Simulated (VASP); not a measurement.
Wanted: the native input for a VASP 6.6.1 run.

| Property | Result |
| --- | --- |
| Task | single point |
| Functional | r2SCAN |
| Potentials or basis | VASP PAW PBE potentials, release 64 (In_d, P) |
| Cutoff | 520 eV |
| k mesh | 2 × 2 × 2 |
| Occupations | fermi-dirac, width 0.086 eV |
| Spin | no spin polarisation |
| Dipole correction | no |
| Further INCAR settings | LREAL = Auto; ALGO = Normal; EDIFF = 1e-06; NBANDS = 86 |

InP:

```
In P
1.0
     6.82683    0.00000    0.00000
     0.00000    6.82683    0.00000
     0.00000    0.00000    6.82683
In P
8 8
Cartesian
  -0.0018 0.0011 -0.1320
  0.0168 0.0278 3.3410
  -0.0526 3.3885 0.0414
  0.0228 3.4275 3.3998
  3.3999 -0.0120 0.0466
  3.4046 0.0151 3.3788
  3.4629 3.4242 0.1450
  3.4174 3.4112 3.5227
  1.7107 1.6222 1.7072
  1.6551 1.7698 5.0820
  1.7037 5.2199 1.5076
  1.8340 4.9709 5.0773
  5.0435 1.6948 1.5424
  5.0425 1.7395 5.0852
  4.9804 4.9664 1.8257
  5.2775 5.2135 5.1474
```

The input as run:

POSCAR

```
InP
1.0
    6.8268301118      0.0000000000      0.0000000000
    0.0000000000      6.8268301118      0.0000000000
    0.0000000000      0.0000000000      6.8268301118
In P
8 8
Direct
   -0.0002663022      0.0001549768     -0.0193348886
    0.0024627828      0.0040736329      0.4893887713
   -0.0077088486      0.4963573056      0.0060667981
    0.0033358088      0.5020581945      0.4980075590
    0.4980216212     -0.0017590887      0.0068265944
    0.4987043685      0.0022077596      0.4949335116
    0.5072415665      0.5015857937      0.0212384075
    0.5005796166      0.4996803706      0.5160099112
    0.2505789615      0.2376256584      0.2500777040
    0.2424423888      0.2592411077      0.7444150384
    0.2495554997      0.7646182657      0.2208301621
    0.2686462047      0.7281394027      0.7437321446
    0.7387740602      0.2482579722      0.2259356062
    0.7386278723      0.2547980500      0.7448807011
    0.7295356583      0.7274872699      0.2674342220
    0.7730526340      0.7636740500      0.7539964985
```

INCAR.step1

```
SYSTEM = InP
PREC = Accurate
ENCUT = 520
ISMEAR = -1
SIGMA = 0.086
LREAL = Auto
LASPH = .TRUE.
NELM = 80
NBANDS = 86
GGA = PE
ALGO = Normal
EDIFF = 1E-4
LWAVE = .TRUE.
LCHARG = .FALSE.
```

INCAR.step2

```
SYSTEM = InP
PREC = Accurate
ENCUT = 520
EDIFF = 1E-6
ISMEAR = -1
SIGMA = 0.086
LREAL = Auto
LASPH = .TRUE.
NELM = 80
ALGO = Normal
ISIF = 2
LWAVE = .FALSE.
LCHARG = .FALSE.
METAGGA = R2SCAN
LMIXTAU = .TRUE.
NBANDS = 86
ISTART = 1
```

KPOINTS

```
Automatic mesh
0
G
  2 2 2
  0 0 0
```

Potentials or basis: VASP PAW PBE potentials, release 64 (In_d, P).

Run with:

```bash
$ cat potpaw_PBE.64/In_d/POTCAR potpaw_PBE.64/P/POTCAR > POTCAR
$ cp INCAR.step1 INCAR
$ mpirun -np 1 vasp_std > vasp.out
$ cp INCAR.step2 INCAR
$ mpirun -np 1 vasp_std > vasp.out
```

It gave:

The pressure is 1.6 GPa, the largest force is 1.148 eV/Å and the band gap on the k mesh is zero (band 72 reaches 8.89 eV, above the bottom of band 73 at 8.04 eV).

Caveat: the k points lie up to 0.46 Å⁻¹ apart; the PAW data sets were made with another functional, which shifts forces and pressure a little; spin-orbit coupling is left out, which moves the levels of the heavy elements.

Wall time 34 min on 1 thread of AMD EPYC 7R43 64-Core Processor (Zen 3) (shared host), peak memory 0.44 GiB.
